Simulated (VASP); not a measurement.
# Rb4Mo2O7 (a cell with a defect) in VASP: a series of runs

Rb4Mo2O7 (a cell with a defect) is run at these levels: PBE; tasks: single point.

Everything below comes from runs of VASP 6.6.1. Logs are shortened: lines on timing, memory, paths and dates and some standing lists are left out, and cuts for length are marked.

## Step 1: The cell of the first run

The cell holds a defect, 13 atoms: a = 6.169 Å, b = 7.002 Å, c = 7.816 Å, α = 65.82°, β = 91.57°, γ = 116.28°.

## Step 2: Single point, PBE

INCAR

```
ALGO     = Normal         # electronic algorithm
EDIFF    = 1E-6           # SCF threshold, eV
ENCUT    = 520            # plane-wave cutoff, eV
GGA      = PE             # functional
GGA_COMPAT= False        
ISIF     = 2              # what is computed and relaxed
ISMEAR   = -1             # smearing method
LASPH    = True           # aspherical terms in the spheres
LCHARG   = True           # write CHGCAR
LELF     = True           # ELF
LREAL    = False          # projectors in reciprocal space
LVHAR    = True         
LWAVE    = False          # write WAVECAR
NBANDS   = 65             # bands
NELM     = 120            # most SCF steps
PREC     = Accurate       # precision mode
SIGMA    = 0.05           # smearing width, eV
```

KPOINTS

```
k-points
0
Gamma
  3 3 2
```

POSCAR

```
Rb4Mo2O7
1.0
   -0.0074700000      6.1680270000      0.0908150000
    6.2820130000     -3.0916720000     -0.1092460000
    3.3937640000     -0.1067310000     -7.0395290000
Mo Rb O
2 4 7
Direct
    0.1905531797      0.3549776835      0.7580889567
    0.8238754592      0.6513629225      0.2329929255
    0.5276427484      0.0311884797      0.7747530637
    0.4995101644      0.9833704831      0.2467623507
    0.8382996239      0.7011989260      0.7177167681
    0.1474757547      0.3074026946      0.2601880745
    0.3499121405      0.6768670088      0.6188993976
    0.6769678106      0.3434756730      0.3697202595
    0.0846041025      0.1659054296      0.6344100318
    0.9177576288      0.8462105814      0.3311434668
    0.3783222351      0.2705292716      0.9336461421
    0.0950146643      0.7060079331      0.0789747743
    0.8932147173      0.2702080772      0.9179877152
```

Potentials or basis: VASP PAW PBE potentials, release 64 (Mo_sv, Rb_sv, O).

Started as:

```
> cat potpaw_PBE.64/Mo_sv/POTCAR potpaw_PBE.64/Rb_sv/POTCAR potpaw_PBE.64/O/POTCAR > POTCAR
> mpirun -np 1 vasp_std > vasp.out
```

OUTCAR:

```text
EDIFF = 1E-6
   ENCUT = 520
   GGA = PE
   ISIF = 2
   ISMEAR = -1
   LASPH = True
   LREAL = False
   NELM = 120
   PREC = Accurate

 ion  position               nearest neighbor table
   1  0.191  0.355  0.758-   7 1.82   9 1.83  11 1.85  13 1.96   5 3.58   3 3.66   3 3.67   6 3.81
                             5 3.83   6 4.03   4 4.19   5 4.26   3 4.31   4 4.57
   2  0.824  0.651  0.233-  10 1.71   8 1.75  12 1.89   6 3.69   4 3.71   6 3.74   4 3.79   5 3.90
                             5 3.94   4 4.15   6 4.22   3 4.30   3 4.40   3 4.64
   3  0.528  0.031  0.775-  13 2.68  11 2.89   8 2.89  12 2.91   7 2.97   9 3.22   9 3.29   4 3.57
                             1 3.66   1 3.67   5 3.74   5 3.96   5 4.03   4 4.27   2 4.30   1 4.31
   4  0.500  0.983  0.247-   7 2.68  11 2.79   8 2.82  13 2.89  12 3.06  10 3.10  10 3.29   3 3.57
                             6 3.64   2 3.71   2 3.79   6 3.80   2 4.15   1 4.19   6 4.20   3 4.27
   5  0.838  0.701  0.718-   9 2.69  10 2.74  11 2.92  13 2.95   7 3.04  12 3.20   7 3.36   1 3.58
                             3 3.74   1 3.83   2 3.90   6 3.90   2 3.94   3 3.96   3 4.03   1 4.26
   6  0.147  0.307  0.260-   9 2.65  10 2.70  12 2.73  13 3.11  11 3.11   8 3.19   8 3.28   4 3.64
                             2 3.69   2 3.74   4 3.80   1 3.81   5 3.90   1 4.03   4 4.20   2 4.22
   7  0.350  0.677  0.619-   1 1.82   4 2.68   3 2.97   5 3.04   5 3.36
   8  0.677  0.343  0.370-   2 1.75   4 2.82   3 2.89   6 3.19   6 3.28
   9  0.085  0.166  0.634-   1 1.83   6 2.65   5 2.69   3 3.22   3 3.29
  10  0.918  0.846  0.331-   2 1.71   6 2.70   5 2.74   4 3.10   4 3.29
  11  0.378  0.271  0.934-   1 1.85   4 2.79   3 2.89   5 2.92   6 3.11
  12  0.095  0.706  0.079-   2 1.89   6 2.73   3 2.91   4 3.06   5 3.20
  13  0.893  0.270  0.918-   1 1.96   3 2.68   4 2.89   5 2.95   6 3.11

  LATTYP: Found a triclinic cell.
 ALAT       =     6.9881463670
 B/A-ratio  =     1.6424602900
 C/A-ratio  =     0.8827376704
 COS(alpha) =     0.0158623327
 COS(beta)  =     0.4390505978
 COS(gamma) =     0.7187064359

  Lattice vectors:

 A1 = (  -6.2745430000,  -3.0763550000,   0.0184310000)
 A2 = (  -9.1627920000,  -0.0914140000,  -6.9118520000)
 A3 = (   0.0074700000,  -6.1680270000,  -0.0908150000)

Analysis of symmetry for initial positions (statically):
=====================================================================
 Subroutine PRICEL returns:
 Original cell was already a primitive cell.

 Routine SETGRP: Setting up the symmetry group for a
 triclinic supercell.

 Subroutine GETGRP returns: Found  1 space group operations
 (whereof  1 operations were pure point group operations)
 out of a pool of  2 trial point group operations.

The static configuration has the point symmetry C_1 .

Analysis of symmetry for dynamics (positions and initial velocities):
=====================================================================
 Subroutine PRICEL returns:
 Original cell was already a primitive cell.

 Routine SETGRP: Setting up the symmetry group for a
 triclinic supercell.

 Subroutine GETGRP returns: Found  1 space group operations
 (whereof  1 operations were pure point group operations)
 out of a pool of  2 trial point group operations.

The dynamic configuration has the point symmetry C_1 .

 Subroutine INISYM returns: Found  1 space group operations
 (whereof  1 operations are pure point group operations),
 and found     1 'primitive' translations

----------------------------------------------------------------------------------------

                                     Primitive cell

  volume of cell :     271.2077

  direct lattice vectors                    reciprocal lattice vectors
    -0.007470000  6.168027000  0.090815000     0.080205153  0.161690314  0.036215490
     6.282013000 -3.091672000 -0.109246000     0.160062980 -0.000942523  0.077180814
     3.393764000 -0.106731000 -7.039529000    -0.001449303  0.002100549 -0.142785517

  length of vectors
     6.168700044  7.002432276  7.815625000     0.184087441  0.177701784  0.142808321

  position of ions in fractional coordinates (direct lattice)
     0.190553180  0.354977684  0.758088957
     0.823875459  0.651362922  0.232992925
     0.527642748  0.031188480  0.774753064
     0.499510164  0.983370483  0.246762351
     0.838299624  0.701198926  0.717716768
     0.147475755  0.307402695  0.260188075
     0.349912141  0.676867009  0.618899398
[... 26 lines left out ...]

Automatic generation of k-mesh.
 Grid dimensions read from file:
 generate k-points for:    3    3    2

 Generating k-lattice:

  Cartesian coordinates                     Fractional coordinates (reciprocal lattice)
     0.026735051  0.053896771  0.012071830     0.333333333 -0.000000000  0.000000000
     0.053354327 -0.000314174  0.025726938    -0.000000000  0.333333333  0.000000000
    -0.000724651  0.001050274 -0.071392758     0.000000000 -0.000000000  0.500000000

  Length of vectors
     0.061362480  0.059233928  0.071404161

  Shift w.r.t. Gamma in fractional coordinates (k-lattice)
     0.000000000  0.000000000  0.000000000

 Subroutine IBZKPT returns following result:
 ===========================================

 Found     10 irreducible k-points:

 Following reciprocal coordinates:
            Coordinates               Weight
  0.000000  0.000000  0.000000      1.000000
  0.333333 -0.000000 -0.000000      2.000000
 -0.000000  0.333333  0.000000      2.000000
  0.333333  0.333333  0.000000      2.000000
 -0.333333  0.333333  0.000000      2.000000
  0.000000  0.000000  0.500000      1.000000
  0.333333  0.000000  0.500000      2.000000
  0.000000  0.333333  0.500000      2.000000
  0.333333  0.333333  0.500000      2.000000
 -0.333333  0.333333  0.500000      2.000000
   k-points           NKPTS =     10   k-points in BZ     NKDIM =     10   number of bands    NBANDS=     65
   number of dos      NEDOS =    301   number of ions     NIONS =     13
   total plane-waves  NPLWV = 155520
   dimension x,y,z NGX =    48 NGY =   54 NGZ =   60
   dimension x,y,z NGXF=    96 NGYF=  108 NGZF=  120
   ions per type =               2   4   7
   NGX,Y,Z   is equivalent  to a cutoff of  12.94, 12.82, 12.76 a.u.
   NGXF,Y,Z  is equivalent  to a cutoff of  25.87, 25.64, 25.53 a.u.
 SYSTEM =  unknown system
   PREC   = accura    normal or accurate (medium, high low for compatibility)
   ISTART =      0    job   : 0-new  1-cont  2-samecut
   ICHARG =      2    charge: 1-file 2-atom 10-const
   ISPIN  =      1    spin polarized calculation?
   LNONCOLLINEAR =      F non collinear calculations
   LSORBIT =      F    spin-orbit coupling
   LASPH  =      T    aspherical Exc in radial PAW
   ENCUT  =  520.0 eV  38.22 Ry    6.18 a.u.  11.47 13.02 14.53*2*pi/ulx,y,z
   NELM   =    120;   NELMIN=  2; NELMDL= -5     # of ELM steps
   EDIFF  = 0.1E-05   stopping-criterion for ELM
   LREAL  =      F    real-space projection
[... 7 lines left out ...]
   TEBEG  =    0.0;   TEEND  =   0.0 temperature during run
   PSTRESS=    0.0 pullay stress
   NELECT =     106.0000    total number of electrons
   NUPDOWN=      -1.0000    fix difference up-down
   EMIN   =  10.00;   EMAX   =-10.00  energy-range for DOS
   EFERMI =   0.00;   METHOD = LEGACY
   ISMEAR =    -1;   SIGMA  =   0.05  broadening in eV -4-tet -1-fermi 0-gaus
   EFERMI_NEDOS =   21; number of points for ismear=-14 and -15
   IALGO  =     38    algorithm
   IMIX   =      4    mixing-type and parameters
     AMIX     =   0.40;   BMIX     =  1.00
     AMIX_MAG =   1.60;   BMIX_MAG =  1.00
  volume/ion in A,a.u.               =      20.86       140.78
  Fermi-wavevector in a.u.,A,eV,Ry     =   1.196950  2.261908 19.492931  1.432690
  Thomas-Fermi vector in A             =   2.332878
   LORBIT       =      0    0 simple, 1 ext, 2 COOP (PROOUT), +10 PAW based schemes
   GGA     = PE    functional components
   LHFCALC =     F    Hartree Fock is set to
   AEXX    =    0.0000 exact exchange contribution
   IVDW    =     0    specifies the selected vdW correction
   LEPSILON=     F    determine dielectric tensor
   LRPA    =     F    only Hartree local field effects (RPA)
 non-spin polarized calculation
  energy-cutoff  :      520.00
  volume of cell :      271.21
 maximum number of plane-waves:      7330
 NGX is ok and might be reduce to    48
   NGX = 23   NGY = 27   NGZ = 29

 number of electron     105.9999996 magnetization

 Free energy of the ion-electron system (eV)
  ---------------------------------------------------
  ext. energy  EPLUGINS =         0.00000000
  ---------------------------------------------------
  free energy    TOTEN  =       -83.65059355 eV

  energy without entropy =      -83.64952339  energy(sigma->0) =      -83.65005847

 E-fermi :   2.6672     XC(G=0):  -8.6696

 val. band max:        2.3516996411   @ k =   0.0000   0.3333   0.5000
 cond. band min:       2.9460000162   @ k =   0.0000   0.0000   0.0000
 fundamental gap:      0.5943003751
 Fermi energy:         2.6672110250

 k-point     1 :       0.0000    0.0000    0.0000
  band No.  band energies     occupation
      1     -61.2355      2.00000
      2     -59.7650      2.00000
      3     -35.4721      2.00000
      4     -35.4285      2.00000
      5     -35.3159      2.00000
      6     -34.5799      2.00000
[... 669 lines left out ...]
     64       6.5544      0.00000
     65       7.4183      0.00000

------------------------ aborting loop because EDIFF is reached ----------------------------------------

  FORCE on cell =-STRESS in cart. coord.  units (eV):
  Direction    XX          YY          ZZ          XY          YZ          ZX
  --------------------------------------------------------------------------------------
  -------------------------------------------------------------------------------------
  Total        5.8293079     -7.2438505     -0.2586865      0.2618262     -3.0692920      0.0627005
  in kB       34.4370202    -42.7935238     -1.5282078      1.5467556    -18.1320445      0.3704073
  external PRESSURE =      -3.2949038 kB  Pullay stress =       0.0000000 kB

 VOLUME and BASIS-vectors are now :
 -----------------------------------------------------------------------------
  energy-cutoff  :      520.00
  volume of cell :      271.21
      direct lattice vectors                 reciprocal lattice vectors
    -0.007470000  6.168027000  0.090815000     0.080205153  0.161690314  0.036215490
     6.282013000 -3.091672000 -0.109246000     0.160062980 -0.000942523  0.077180814
     3.393764000 -0.106731000 -7.039529000    -0.001449303  0.002100549 -0.142785517

 POSITION                                       TOTAL-FORCE (eV/Angst)
 -----------------------------------------------------------------------------------
      4.80133     -0.00305     -5.35806        -0.287863     -2.152397     -3.961297
      4.87644      3.04302     -1.63650        -2.133220      4.577296      3.754404
      2.82131      3.07540     -5.40939        -0.441653     -0.175212      0.071168
      7.01127      0.01440     -1.79916        -0.011584     -0.224993      0.265366
      6.83444      2.92617     -5.05286        -0.148847      0.336103     -0.469034
      2.81302     -0.06852     -1.85179         0.130399     -0.018189      0.556779
      6.34987     -0.00044     -4.39893        -1.706165      0.153121     -0.787319
      3.40741      3.07418     -2.57870        -0.545206     -0.865141     -1.161197
      3.19463     -0.05880     -4.47639         2.261822      0.335227     -0.837802
      6.43287      3.00920     -2.34019         1.922761     -0.711589     -1.483732
      4.86522      1.39747     -6.56763         0.104631     -1.998936      2.373630
      4.70246     -1.60512     -0.62444         0.576352     -2.783546     -1.033025
      4.80621      4.57600     -6.41060         0.278574      3.528258      2.712058
 -----------------------------------------------------------------------------------
    total drift:                                0.001875      0.000790      0.000859

  FREE ENERGIE OF THE ION-ELECTRON SYSTEM (eV)
  ---------------------------------------------------
  free  energy   TOTEN  =       -83.6505935544 eV

  energy  without entropy=      -83.6495233938  energy(sigma->0) =      -83.65005847
```

Wall time 6.1 min (1 thread of Intel Xeon 8259CL, shared host); peak memory 0.47 GiB.

What came out:

```yaml
Free_energy: -83.6506 eV
Pressure: -0.3 GPa
Largest_force: 6.293 eV/Å
Band_gap_on_the_k_mesh: 0.59 eV
```

Forces in eV/Å, atoms in the order of the input:
```
Mo  -0.288 -2.152 -3.961
Mo  -2.133  4.577  3.754
Rb  -0.442 -0.175  0.071
Rb  -0.012 -0.225  0.265
Rb  -0.149  0.336 -0.469
Rb   0.130 -0.018  0.557
O   -1.706  0.153 -0.787
O   -0.545 -0.865 -1.161
O    2.262  0.335 -0.838
O    1.923 -0.712 -1.484
O    0.105 -1.999  2.374
O    0.576 -2.784 -1.033
O    0.279  3.528  2.712
```

Stress tensor (GPa, compression positive):
```
 3.44  0.15  0.04
 0.15 -4.28 -1.81
 0.04 -1.81 -0.15
```

Levels at points of the mesh, in eV from the valence-band top:
| k point | band 50 | band 51 | band 52 | band 53 | band 54 | band 55 | band 56 | band 57 |
| --- | --- | --- | --- | --- | --- | --- | --- | --- |
| (0.00, 0.00, 0.00) | -3.03 | -2.93 | -2.62 | -0.19 | 0.59 | 0.92 | 1.13 | 1.71 |
| (0.00, 0.00, 0.50) | -3.09 | -2.93 | -2.62 | -0.07 | 0.61 | 0.89 | 1.12 | 1.78 |

Caveat: the k points lie up to 0.44 Å⁻¹ apart.

## Step 3: Single point, PBE

INCAR

```
PREC = Accurate
ENCUT = 520
EDIFF = 1E-6
ISMEAR = -1
SIGMA = 0.05
LREAL = False
LASPH = True
NELM = 120
ALGO = Normal
ISIF = 2
LWAVE = False
LCHARG = True
GGA = PE
LELF = True
LVHAR = True
NBANDS = 65
GGA_COMPAT = False
```

KPOINTS

```
regular mesh
0
Gamma
  3 3 2
```

POSCAR

```
Rb4Mo2O7
1.0
   -0.0074700000      6.1680270000      0.0908150000
    6.2820130000     -3.0916720000     -0.1092460000
    3.3937640000     -0.1067310000     -7.0395290000
Mo Rb O
2 4 7
Direct
    0.1890462616      0.3547284731      0.7604572081
    0.8289715983      0.6511156261      0.2298605884
    0.5260645920      0.0290322450      0.7766293596
    0.5017866830      0.9874230565      0.2462133103
    0.8361737358      0.6980741442      0.7205113169
    0.1462267345      0.3060373557      0.2569667976
    0.3375090203      0.6569331538      0.6268086348
    0.6667063265      0.3296462293      0.3806635931
    0.0980083959      0.1826772996      0.6384100226
    0.9215059616      0.8608583963      0.3345312204
    0.3793933096      0.2848611877      0.9250435161
    0.0738290900      0.7022076702      0.0870227837
    0.9195552125      0.2768330289      0.9051302304
```

Potentials or basis: VASP PAW PBE potentials, release 64 (Mo_sv, Rb_sv, O).

Started as:

```
> cat potpaw_PBE.64/Mo_sv/POTCAR potpaw_PBE.64/Rb_sv/POTCAR potpaw_PBE.64/O/POTCAR > POTCAR
> mpirun -np 1 vasp_std > vasp.out
```

Run time: 5.7 min. Hardware: 1 thread of Intel Xeon 8259CL, shared host; peak memory 0.47 GiB.

It converged, with:

```yaml
Free_energy: -84.5021 eV
Pressure: 4.5 GPa
Largest_force: 3.928 eV/Å
Band_gap_on_the_k_mesh: 1.32 eV
```

Forces on the atoms (eV/Å):
```
Mo  -0.469 -0.292 -3.888
Mo   0.060  0.326 -2.840
Rb  -0.298 -0.129  0.113
Rb  -0.024 -0.215  0.119
Rb  -0.026  0.286 -0.272
Rb   0.327  0.102  0.321
O    2.547  0.049  2.049
O    1.526 -0.605  0.823
O   -1.897  0.265  1.419
O   -2.019 -0.383  0.583
O   -0.119  0.487  0.237
O    0.125  0.772  1.497
O    0.267 -0.664 -0.159
```

Stress tensor (GPa, compression positive):
```
 4.86 -0.02  0.39
-0.02  3.97  1.14
 0.39  1.14  4.64
```

Levels at points of the mesh, in eV from the valence-band top:
```csv
k point,band 50,band 51,band 52,band 53,band 54,band 55,band 56,band 57
"(0.00, 0.00, 0.00)",-2.91,-2.86,-2.82,-0.17,1.37,1.51,1.96,2.28
"(0.00, 0.00, 0.50)",-3.00,-2.90,-2.80,-0.09,1.38,1.48,1.95,2.32
```

Caveat: the k points lie up to 0.44 Å⁻¹ apart.

## Step 4: Single point, PBE

INCAR

```
SYSTEM = Rb4Mo2O7
ALGO = Normal ; EDIFF = 1E-6
ENCUT = 520 ; GGA = PE
GGA_COMPAT = .FALSE. ; ISIF = 2
ISMEAR = -1 ; LASPH = .TRUE.
LCHARG = .FALSE. ; LREAL = .FALSE.
LWAVE = .FALSE. ; NBANDS = 65
NELM = 120 ; PREC = Accurate
SIGMA = 0.05
```

KPOINTS

```
k-points
0
G
  3 3 2
  0 0 0
```

POSCAR

```
Rb4Mo2O7
1.0
   -0.0074700000      6.1680270000      0.0908150000
    6.2820130000     -3.0916720000     -0.1092460000
    3.3937640000     -0.1067310000     -7.0395290000
Mo Rb O
2 4 7
Direct
    0.1871436655      0.3532505318      0.7647675355
    0.8324302550      0.6491710953      0.2286888524
    0.5250392488      0.0281138457      0.7776322982
    0.5028386185      0.9905909042      0.2454302263
    0.8345881350      0.6950179532      0.7234974371
    0.1448461467      0.3046792482      0.2542339429
    0.3313930653      0.6531496967      0.6276690485
    0.6573788798      0.3247194205      0.3886475310
    0.1086424310      0.1924544108      0.6378609262
    0.9206332741      0.8661764371      0.3341058755
    0.3846889570      0.2991448184      0.9177391204
    0.0608077786      0.7013968567      0.0889057290
    0.9389734112      0.2844876944      0.8940768236
```

Started as:

```
> cat potpaw_PBE.64/Mo_sv/POTCAR potpaw_PBE.64/Rb_sv/POTCAR potpaw_PBE.64/O/POTCAR > POTCAR
> mpirun -np 1 vasp_std > vasp.out
```

Run time: 5.8 min. Hardware: 1 thread of Intel Xeon 8259CL, shared host; peak memory 0.47 GiB.

The run converged. Its results:

* Free energy: -83.2033 eV
* Pressure: 10.0 GPa
* Largest force: 9.008 eV/Å
* Band gap on the k mesh: 1.33 eV

Forces in eV/Å, atoms in the order of the input:
```
Mo   0.391  4.671  1.456
Mo   1.198 -4.755 -7.222
Rb  -0.265 -0.136  0.193
Rb  -0.048 -0.209 -0.037
Rb   0.073  0.260 -0.023
Rb   0.489  0.202  0.136
O    3.625 -0.110  2.663
O    1.764 -0.209  1.506
O   -3.887  0.215  2.325
O   -2.845 -0.107  1.060
O   -0.140  2.533 -1.743
O   -0.492  5.106  4.733
O    0.137 -7.461 -5.046
```

Stress tensor (GPa, compression positive):
```
 6.03 -0.26 -0.27
-0.26 13.78  5.70
-0.27  5.70 10.25
```

Levels at points of the mesh, in eV from the valence-band top:
| k point | band 49 | band 50 | band 51 | band 52 | band 53 | band 54 | band 55 | band 56 | band 57 | band 58 |
| --- | --- | --- | --- | --- | --- | --- | --- | --- | --- | --- |
| (0.00, 0.00, 0.00) | -2.83 | -2.75 | -2.74 | -2.58 | -0.16 | 1.34 | 1.76 | 2.55 | 2.86 | 3.13 |
| (0.00, 0.00, 0.50) | -2.90 | -2.81 | -2.68 | -2.64 | -0.09 | 1.33 | 1.78 | 2.61 | 3.04 | 3.31 |

Caveat: the k points lie up to 0.44 Å⁻¹ apart.

## Step 5: The runs side by side

| cell | gap on the mesh (eV) | pressure (GPa) | largest force (eV/Å) |
| --- | --- | --- | --- |
| as given, atomic positions A | 0.59 | -0.3 | 6.29 |
| as given, atomic positions B | 1.32 | 4.5 | 3.93 |
| as given, atomic positions C | 1.33 | 10.0 | 9.01 |

Alike in all rows: task single point; level PBE; potentials or basis VASP PAW PBE potentials, release 64 (Mo_sv, Rb_sv, O); no spin polarisation; k mesh 3 × 3 × 2; cutoff (eV) 520; smearing fermi-dirac 0.05 eV.

Caveats: all runs use coarse meshes.

Absolute energies hang on the potentials; compare differences alone.
